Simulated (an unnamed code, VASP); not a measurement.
TaTi2Si3: VASP beside the unnamed code

The input INCAR:

```
SYSTEM = TaTi2Si3
  PREC = Accurate
  ENCUT = 600
  EDIFF = 1E-7
  ISMEAR = 0
  SIGMA = 0.1
  LREAL = .FALSE.
  LASPH = .TRUE.
  NELM = 100
  ALGO = Normal
  ISIF = 3
  LWAVE = .FALSE.
  LCHARG = .FALSE.
  GGA = PE
  IBRION = 2
  NSW = 90
  EDIFFG = -0.04
```

File KPOINTS:

```
regular mesh
0
G
  6 6 2
  0 0 0
```

The input POSCAR:

```
TaTi2Si3
1.0
    3.6254822400      0.0000000000      0.0000000000
    0.0000000000      3.6254822400      0.0000000000
    0.0000000000      0.0000000000      7.7222849200
Ti Ta Si
2 1 3
Direct
    0.0000000000      0.5000000000      0.5000000000
    0.5000000000      0.0000000000      0.5000000000
    0.0000000000      0.0000000000      0.0000000000
    0.0000000000      0.0000000000      0.6420253600
    0.0000000000      0.0000000000      0.3579746400
    0.5000000000      0.5000000000      0.5000000000
```

Input for the unnamed code:

```yaml
crystal:
  lattice:
    - [3.62548224, 0.0, 0.0]
    - [0.0, 3.62548224, 0.0]
    - [0.0, 0.0, 7.72228492]
  atoms:
    - { symbol: Ti, position: [0.0, 0.5, 0.5] }
    - { symbol: Ti, position: [0.5, 0.0, 0.5] }
    - { symbol: Ta, position: [0.0, 0.0, 0.0] }
    - { symbol: Si, position: [0.0, 0.0, 0.64202536] }
    - { symbol: Si, position: [0.0, 0.0, 0.35797464] }
    - { symbol: Si, position: [0.5, 0.5, 0.5] }
basis:
  ecutwfc: 420
kpoints:
  mp_grid: { grid: [6, 6, 2] }
hamiltonian:
  xc: pbe
scf:
  occupations: { method: gaussian, width: 0.1 }
  lower_state_search: "off"
output:
  forces: true
  stress: true
  eigenvalues: true
relax:
  adjacent_minimum: "off"
  f_tol: 0.04
  max_steps: 70
  cell: { stress_tol: 0.4 }
```

Alike in both runs: task relaxation of cell and atoms; functional PBE; k mesh 6 × 6 × 2; occupations gaussian, width 0.1 eV; no spin polarisation.

|  | VASP | unnamed code |
| --- | --- | --- |
| version | VASP 6.6.1 | unnamed code |
| potentials or method | VASP PAW PBE potentials, release 64 (Ti_sv, Ta_pv, Si), cutoff 600 eV | scalar-relativistic, plane waves, PAW |
| valence electrons in the cell | 47 | 49 |

VASP gave:

```
gap on the k mesh at the Fermi level, each at its own relaxed structure (eV) : none
relaxed volume (Å³/atom)                                                     : 27.01
relaxed cell length with the largest relative difference (Å)                 : 4.733
```

Q: What did the unnamed code give for the same quantities?

A: gap on the k mesh at the Fermi level, each at its own relaxed structure (eV): none; relaxed volume (Å³/atom): 27.06; relaxed cell length with the largest relative difference (Å): 4.739.

A gap of «none» marks a metal or a gap that the smearing closes. VASP's potentials hold 47 valence electrons a cell and the unnamed code's 49, so a difference there can come from the potentials and not from the codes.

The k mesh is coarse, so the values compare programs but aren't converged. Spin-orbit coupling is off throughout. Noted on VASP's run: the volume moved by over 15 %.

How long it took:

|  | VASP | unnamed code |
| --- | --- | --- |
| wall time | not given | 95 s |
| run on | 1 core | 1 thread |
| processor | Intel Xeon Platinum 8259CL (Skylake/Cascade Lake) | Arm Neoverse V1 |
| launch command | `mpirun -np 1 vasp_std > vasp.out` | `dft run input.yaml --threads 1 --pin off --max-ram 2560MiB --backend cpu --events-out ev --progress --plain --runs-dir out` |

Each time is that of a single run on a shared host, so it is rough. The unnamed code's time covers its whole relaxation, of 15 steps. The unnamed code was a development build. These times show the scale of the cost.
